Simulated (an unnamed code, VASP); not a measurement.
# ZrSe2 in VASP and in the unnamed code

File POSCAR:

```
ZrSe2
1.0
    3.8091785400      0.0000000000      0.0000000000
   -1.9045892700      3.2988453800      0.0000000000
    0.0000000000      0.0000000000      6.4013938500
Zr Se
1 2
Direct
    0.0000000000      0.0000000000      0.0000000000
    0.3333333300      0.6666666700      0.2439474200
    0.6666666700      0.3333333300      0.7560525800
```

Contents of INCAR.step1:

```
  ALGO = Normal
  EDIFF = 1E-5
  ENCUT = 400
  GGA = PE
  GGA_COMPAT = F
  ISIF = 2
  ISMEAR = -1
  KPAR = 4
  LASPH = T
  LCHARG = F
  LREAL = F
  LWAVE = T
  NBANDS = 19
  NELM = 120
  PREC = Accurate
  SIGMA = 0.02
```

INCAR.step2

```
  AEXX = 0.25
  ALGO = Normal
  EDIFF = 1E-6
  ENCUT = 400
  GGA = PE
  GGA_COMPAT = F
  ISIF = 2
  ISMEAR = -1
  ISTART = 1
  KPAR = 4
  LASPH = T
  LCHARG = F
  LHFCALC = T
  LREAL = F
  LWAVE = F
  NBANDS = 19
  NELM = 120
  PREC = Accurate
  PRECFOCK = Normal
  SIGMA = 0.02
```

The input KPOINTS:

```
k-points
0
Gamma
  6 6 4
```

Input for the unnamed code:

```yaml
crystal:
  lattice:
    - [3.80917854, 0.0, 0.0]
    - [-1.90458927, 3.29884538, 0.0]
    - [0.0, 0.0, 6.40139385]
  atoms:
    - { symbol: Zr, position: [0.0, 0.0, 0.0] }
    - { symbol: Se, position: [0.33333333, 0.66666667, 0.24394742] }
    - { symbol: Se, position: [0.66666667, 0.33333333, 0.75605258] }
  symmetry: { tolerance: 0.0003 }
hamiltonian:
  xc: pbe0
  pseudopotentials: { kind: paw, paw: { folder: soft_1 } }
basis:
  ecutwfc: 420
magnetization:
  spin_polarized: false
scf:
  occupations: { method: fermi_dirac, width: 0.02 }
kpoints:
  mp_grid: { grid: [6, 6, 4], shift: [0, 0, 0] }
output:
  forces: true
  stress: true
  eigenvalues: true
  bader: true
  populations: true
  elf: true
  write_potential: true
  write_density: true
  volumetric_format: npy
  dos:
    e_range: [-12, 8]
    de: 0.05
    projected: { site_lists: { Se: [Se], Zr: [Zr] } }
```

Alike in both runs: task single point; functional PBE0; k mesh 6 × 6 × 4; occupations fermi-dirac, width 0.02 eV; no spin polarisation.

```csv
,VASP,unnamed code
version,VASP 6.6.1,unnamed code
potentials or method,"VASP PAW PBE potentials, release 64 (Zr_sv, Se)",PAW plane waves
plane-wave cutoff (eV),400,420
valence electrons in the cell,24,44
```

|  | VASP | unnamed code | unnamed code less VASP |
| --- | --- | --- | --- |
| gap on the k mesh at the Fermi level (eV) | 1.78 | 1.75 | -0.035 |
| pressure (GPa) | -0.7 | -0.5 | +0.17 |
| traceless stress, the component that is largest in VASP (GPa) | 0.39 | 0.39 | +0.004 |
| rms of the force components (eV/Å) | 0.055 | 0.049 | -0.0060 |

Atom by atom the forces differ by 0.006 eV/Å (rms over components). VASP's potentials hold 24 valence electrons a cell and the unnamed code's 44, so a difference there can come from the potentials and not from the codes. The unnamed code's warnings: stress exchange threshold loose, stress scf threshold loose.

Time and hardware:

- unnamed code: 68 s of wall time on 2 threads of an Intel Xeon Platinum 8488C (Sapphire Rapids), started by `dft run input.yaml --threads 2 --pin off --max-ram 5632MiB --backend cpu --events-out ev --progress --plain --runs-dir out`.

Each run was timed once on a shared host, so it is rough. A time includes anything else that the run computed. The unnamed code was a development build.
